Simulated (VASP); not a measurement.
# Ir (P6_3/mmc) in VASP: a series of runs

The runs below take Ir through single point, relaxation of cell and atoms, with LDA.

All numbers are computed with VASP 6.6.1; they aren't measurements. Logs are shortened: lines on timing, memory, paths and dates and some standing lists are left out, and cuts for length are marked.

### Step 1. The cell of the first run

It takes space group P6_3/mmc (No. 194, hexagonal). Conventional cell: a = 3.904 Å, b = 3.904 Å, c = 6.246 Å, α = 90.00°, β = 90.00°, γ = 120.00°. Within 3.1 Å of Ir (site symmetry 3m) lie 4 Ir at 2.37 to 2.38 Å.

This isn't the form of Ir at room conditions, which is fcc.

### Step 2. Single point, LDA

File INCAR:

```
SYSTEM = Ir
PREC = Accurate
ENCUT = 520
EDIFF = 1E-6
ISMEAR = 0
SIGMA = 0.1
LREAL = .FALSE.
LASPH = .TRUE.
NELM = 80
ALGO = Fast
ISIF = 2
LWAVE = .FALSE.
LCHARG = .FALSE.
GGA = CA
NBANDS = 26
```

File KPOINTS:

```
Automatic mesh
0
G
  12 12 8
  0 0 0
```

File POSCAR:

```
Ir
1.0
    3.9041769572      0.0000000000      0.0000000000
   -1.9520884786      3.3811164258      0.0000000000
    0.0000000000      0.0000000000      6.2462828898
Ir
4
Direct
    0.3333333333      0.6666666667      0.0599318866
    0.6666666667      0.3333333333      0.5599318866
    0.3333333333      0.6666666667      0.4400681134
    0.6666666667      0.3333333333      0.9400681134
```

Potentials or basis: VASP PAW LDA potentials, release 64 (Ir).

Command:

```bash
$ cat potpaw_LDA.64/Ir/POTCAR > POTCAR
$ mpirun -np 1 vasp_std > vasp.out
```

OUTCAR:

```text
SYSTEM = Ir
   PREC = Accurate
   ENCUT = 520
   EDIFF = 1E-6
   ISMEAR = 0
   LREAL = .FALSE.
   LASPH = .TRUE.
   NELM = 80
   ISIF = 2
   GGA = CA

 ion  position               nearest neighbor table
   1  0.333  0.667  0.060-   3 2.37   4 2.38   4 2.38   4 2.38
   2  0.667  0.333  0.560-   4 2.37   3 2.38   3 2.38   3 2.38
   3  0.333  0.667  0.440-   1 2.37   2 2.38   2 2.38   2 2.38
   4  0.667  0.333  0.940-   2 2.37   1 2.38   1 2.38   1 2.38

  LATTYP: Found a hexagonal cell.
 ALAT       =     3.9041769572
 C/A-ratio  =     1.5998974837

  Lattice vectors:

 A1 = (   3.9041769572,   0.0000000000,   0.0000000000)
 A2 = (  -1.9520884786,   3.3811164258,   0.0000000000)
 A3 = (   0.0000000000,   0.0000000000,   6.2462828898)

Analysis of symmetry for initial positions (statically):
=====================================================================
 Subroutine PRICEL returns:
 Original cell was already a primitive cell.

 Routine SETGRP: Setting up the symmetry group for a
 hexagonal supercell.

 Subroutine GETGRP returns: Found 24 space group operations
 (whereof 12 operations were pure point group operations)
 out of a pool of 24 trial point group operations.

The static configuration has the point symmetry D_3d.
 The point group associated with its full space group is D_6h.

Analysis of symmetry for dynamics (positions and initial velocities):
=====================================================================
 Subroutine PRICEL returns:
 Original cell was already a primitive cell.

 Routine SETGRP: Setting up the symmetry group for a
 hexagonal supercell.

 Subroutine GETGRP returns: Found 24 space group operations
 (whereof 12 operations were pure point group operations)
 out of a pool of 24 trial point group operations.

The dynamic configuration has the point symmetry D_3d.
 The point group associated with its full space group is D_6h.

 Subroutine INISYM returns: Found 24 space group operations
 (whereof 12 operations are pure point group operations),
 and found     1 'primitive' translations

----------------------------------------------------------------------------------------

                                     Primitive cell

  volume of cell :      82.4539
[... 90 lines left out ...]
   LASPH  =      T    aspherical Exc in radial PAW
   ENCUT  =  520.0 eV  38.22 Ry    6.18 a.u.   7.26  7.26 11.61*2*pi/ulx,y,z
   NELM   =     80;   NELMIN=  2; NELMDL= -5     # of ELM steps
   EDIFF  = 0.1E-05   stopping-criterion for ELM
   LREAL  =      F    real-space projection
   EDIFFG = 0.1E-04   stopping-criterion for IOM
   NSW    =      0    number of steps for IOM
   IBRION =     -1    ionic relax: 0-MD 1-quasi-New 2-CG
   NFREE  =      0    steps in history (QN), initial steepest desc. (CG)
   ISIF   =      2    stress and relaxation
   ISYM   =      2    0-nonsym 1-usesym 2-fastsym
   POTIM  = 0.5000    time-step for ionic-motion
   TEBEG  =    0.0;   TEEND  =   0.0 temperature during run
   PSTRESS=    0.0 pullay stress
   NELECT =      36.0000    total number of electrons
   NUPDOWN=      -1.0000    fix difference up-down
   EMIN   =  10.00;   EMAX   =-10.00  energy-range for DOS
   EFERMI =   0.00;   METHOD = LEGACY
   ISMEAR =     0;   SIGMA  =   0.10  broadening in eV -4-tet -1-fermi 0-gaus
   EFERMI_NEDOS =   21; number of points for ismear=-14 and -15
   IALGO  =     68    algorithm
   IMIX   =      4    mixing-type and parameters
     AMIX     =   0.40;   BMIX     =  1.00
     AMIX_MAG =   1.60;   BMIX_MAG =  1.00
  volume/ion in A,a.u.               =      20.61       139.11
  Fermi-wavevector in a.u.,A,eV,Ry     =   1.241953  2.346951 20.986277  1.542448
  Thomas-Fermi vector in A             =   2.376329
   LORBIT       =      0    0 simple, 1 ext, 2 COOP (PROOUT), +10 PAW based schemes
   GGA     = CA    functional components
   LHFCALC =     F    Hartree Fock is set to
   AEXX    =    0.0000 exact exchange contribution
   IVDW    =     0    specifies the selected vdW correction
   LEPSILON=     F    determine dielectric tensor
   LRPA    =     F    only Hartree local field effects (RPA)
 non-spin polarized calculation
 RMM-DIIS sequential band-by-band and
 Gauss-broadening in eV      SIGMA  =   0.10
  energy-cutoff  :      520.00
  volume of cell :       82.45
 maximum number of plane-waves:      2255
 NGX is ok and might be reduce to    30
   NGX = 15   NGY = 15   NGZ = 23

 number of electron      35.9999997 magnetization

 Free energy of the ion-electron system (eV)
  ---------------------------------------------------
  ext. energy  EPLUGINS =         0.00000000
  ---------------------------------------------------
  free energy    TOTEN  =       -36.24103515 eV

  energy without entropy =      -36.21308864  energy(sigma->0) =      -36.22706190

 E-fermi :   5.5479     XC(G=0): -11.6354

 val. band max:        5.5471562500   @ k =   0.3333   0.2500   0.2500
 cond. band min:       5.5485107541   @ k =   0.1667   0.1667   0.2500
 fundamental gap:      0.0013545040
 Fermi energy:         5.5478761316

 k-point     1 :       0.0000    0.0000    0.0000
  band No.  band energies     occupation
      1      -2.7672      2.00000
      2      -0.4527      2.00000
      3      -0.1491      2.00000
      4      -0.1491      2.00000
      5       0.2225      2.00000
      6       0.2225      2.00000
[... 685 lines left out ...]
     25      10.5768      0.00000
     26      11.1143      0.00000

 [... further k-points ...]

------------------------ aborting loop because EDIFF is reached ----------------------------------------

  FORCE on cell =-STRESS in cart. coord.  units (eV):
  Direction    XX          YY          ZZ          XY          YZ          ZX
  --------------------------------------------------------------------------------------
  -------------------------------------------------------------------------------------
  Total        0.1412871      0.1412871      0.1315122     -0.0000000      0.0000000      0.0000000
  in kB        2.7453752      2.7453752      2.5554387     -0.0000000      0.0000000      0.0000000
  external PRESSURE =       2.6820630 kB  Pullay stress =       0.0000000 kB

 VOLUME and BASIS-vectors are now :
 -----------------------------------------------------------------------------
  energy-cutoff  :      520.00
  volume of cell :       82.45
      direct lattice vectors                 reciprocal lattice vectors
     3.904176957  0.000000000  0.000000000     0.256135931  0.147880149  0.000000000
    -1.952088479  3.381116426  0.000000000     0.000000000  0.295760298  0.000000000
     0.000000000  0.000000000  6.246282890     0.000000000  0.000000000  0.160095215

 POSITION                                       TOTAL-FORCE (eV/Angst)
 -----------------------------------------------------------------------------------
     -0.00000      2.25408      0.37435         0.000000      0.000000     -0.000390
      1.95209      1.12704      3.49749         0.000000     -0.000000     -0.000390
     -0.00000      2.25408      2.74879         0.000000      0.000000      0.000390
      1.95209      1.12704      5.87193        -0.000000     -0.000000      0.000390
 -----------------------------------------------------------------------------------
    total drift:                               -0.000000      0.000000     -0.000000

  FREE ENERGIE OF THE ION-ELECTRON SYSTEM (eV)
  ---------------------------------------------------
  free  energy   TOTEN  =       -36.2410351455 eV

  energy  without entropy=      -36.2130886445  energy(sigma->0) =      -36.22706190
```

OSZICAR:

```text
N       E                     dE             d eps       ncg     rms          rms(c)
DAV:   1     0.350688026342E+03    0.35069E+03   -0.15765E+04  4940   0.132E+03
DAV:   2    -0.155478945299E+02   -0.36624E+03   -0.34142E+03  4964   0.393E+02
DAV:   3    -0.375741421620E+02   -0.22026E+02   -0.20838E+02  6456   0.997E+01
[... 11 lines left out ...]
RMM:  15    -0.362410417924E+02   -0.43854E-05   -0.69023E-05  5462   0.397E-02    0.193E-02
RMM:  16    -0.362410433330E+02   -0.15406E-05   -0.54992E-06  4633   0.163E-02    0.218E-02
RMM:  17    -0.362410401497E+02    0.31833E-05   -0.39156E-06  3930   0.126E-02    0.231E-02
RMM:  18    -0.362410357388E+02    0.44109E-05   -0.90421E-06  5170   0.143E-02    0.173E-02
RMM:  19    -0.362410351455E+02    0.59327E-06   -0.10848E-06  2778   0.871E-03
   1 F= -.36241035E+02 E0= -.36227062E+02  d E =-.279465E-01
```

Run time: 7.2 min. Hardware: 1 thread of Intel Xeon 8259CL, shared host; peak memory 0.28 GiB.

Results:

| Item | Value |
| --- | --- |
| Free energy | -36.2410 eV |
| Pressure | 0.3 GPa |
| Band gap on the k mesh | zero (bands 18 and 19 overlap by 0.50 eV) |

Caveat: spin-orbit coupling is left out, which moves the levels of the heavy elements.

### Step 3. Relaxation of cell and atoms, LDA

This run uses another cell than the first one, of 31.76 Å³/atom.

File INCAR:

```
  ALGO = Fast
  EDIFF = 1E-7
  EDIFFG = -0.05
  ENCUT = 600
  GGA = CA
  IBRION = 2
  ISIF = 3
  ISMEAR = 0
  LASPH = True
  LCHARG = False
  LREAL = False
  LWAVE = False
  NELM = 100
  NSW = 80
  PREC = Accurate
  SIGMA = 0.1
```

File KPOINTS:

```
k-points
0
Gamma
  6 6 4
```

File POSCAR:

```
Ir
1.0
    4.4592791634      0.0000000000      0.0000000000
   -2.2296395817      3.8618490380      0.0000000000
    0.0000000000      0.0000000000      7.3764130488
Ir
4
Direct
    0.3333333333      0.6666666667      0.0630332895
    0.6666666667      0.3333333333      0.5630332895
    0.3333333333      0.6666666667      0.4369667105
    0.6666666667      0.3333333333      0.9369667105
```

Potentials or basis: VASP PAW LDA potentials, release 64 (Ir).

Command:

```bash
$ cat potpaw_LDA.64/Ir/POTCAR > POTCAR
$ mpirun -np 1 vasp_std > vasp.out
```

Wall time 35 min (1 thread of Intel Xeon 8259CL, shared host); peak memory 0.26 GiB.

The run converged. Its results:

| Item | Value |
| --- | --- |
| Free energy | -36.2211 eV |
| Relaxed volume | 20.65 Å³/atom |
| Relaxed cell | a = 3.926 Å, b = 3.926 Å, c = 6.187 Å, α = 90.00°, β = 90.00°, γ = 120.00° |
| Space group after relaxing (to 0.1 Å) | P6_3/mmc (No. 194) |
| Pressure after relaxing | -0.2 GPa |
| Largest force after relaxing | 0.007 eV/Å |
| Band gap on the k mesh | zero (bands 18 and 19 overlap by 0.48 eV) |

Forces on the atoms (eV/Å):
```
Ir   0.000  0.000 -0.007
Ir   0.000  0.000 -0.007
Ir   0.000  0.000  0.007
Ir   0.000  0.000  0.007
```

Stress tensor (GPa, compression positive):
```
-0.30  0.00  0.00
 0.00 -0.30  0.00
 0.00  0.00 -0.02
```

Final structure:
```xyz
4
Lattice="3.9265 0.0000 0.0000 -1.9632 3.4004 0.0000 0.0000 0.0000 6.1869" Properties=species:S:1:pos:R:3 pbc="T T T"
Ir    0.0000    2.2670    0.3577
Ir    1.9632    1.1335    3.4512
Ir    0.0000    2.2670    2.7357
Ir    1.9632    1.1335    5.8292
```

Levels at points of the mesh, in eV from the Fermi level:
```
           k point  band 16  band 17  band 18  band 19  band 20  band 21
(0.00, 0.00, 0.00)    -1.30    -1.30    -1.13     0.11     0.11     1.01
(0.50, 0.00, 0.00)    -1.35    -0.72    -0.16     0.88     0.94     1.05
(0.00, 0.00, 0.50)    -1.74    -1.74    -1.74     0.61     0.61     0.61
(0.50, 0.00, 0.50)    -1.28     0.02     0.02     0.34     0.34     0.57
```

Caveat: the volume moved by over 15 % at a fixed basis, so the end points are rough; spin-orbit coupling is left out, which moves the levels of the heavy elements.
